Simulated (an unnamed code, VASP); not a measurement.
# One calculation of Sr, two programs

```xyz
4
Lattice="4.1899 0.0000 0.0000 -2.0950 3.6286 0.0000 0.0000 0.0000 13.7124" Properties=species:S:1:pos:R:3 pbc="T T T"
Sr    0.0000    0.0000    0.0000
Sr    0.0000    2.4190    3.4281
Sr    0.0000    0.0000    6.8562
Sr    2.0950    1.2095   10.2843
```

Alike in both runs: functional PBEsol; k mesh 12 × 12 × 4; occupations gaussian, width 0.1 eV; no spin polarisation.

The unnamed code relaxed the structure, and its values are those at the end. VASP's run is a single point on that final structure, the one shown.

|  | VASP | unnamed code |
| --- | --- | --- |
| version | VASP 6.6.1 | unnamed code |
| potentials or method | VASP PAW PBE potentials, release 64 (Sr_sv) | scalar-relativistic, plane waves, PAW |
| plane-wave cutoff (eV) | 520 | 420 |
| valence electrons in the cell | 40 | 40 |

|  | VASP | unnamed code | unnamed code less VASP |
| --- | --- | --- | --- |
| gap on the k mesh at the Fermi level (eV) | none | none | - |
| pressure (GPa) | 0.0 | 0.0 | -0.01 |

VASP's potentials were made for PBE, not for PBEsol. A gap of «none» marks a metal or a gap that the smearing closes.

How long it took:

- unnamed code: 66 s of wall time on 1 thread of an Arm Neoverse V1, started by `dft run input.yaml --threads 1 --pin off --max-ram 2560MiB --backend cpu --events-out ev --progress --plain --runs-dir out`.

Each run was timed once on a host shared with other jobs, which can slow it. The unnamed code's time covers its whole relaxation, of 4 steps. The unnamed code was a development build.
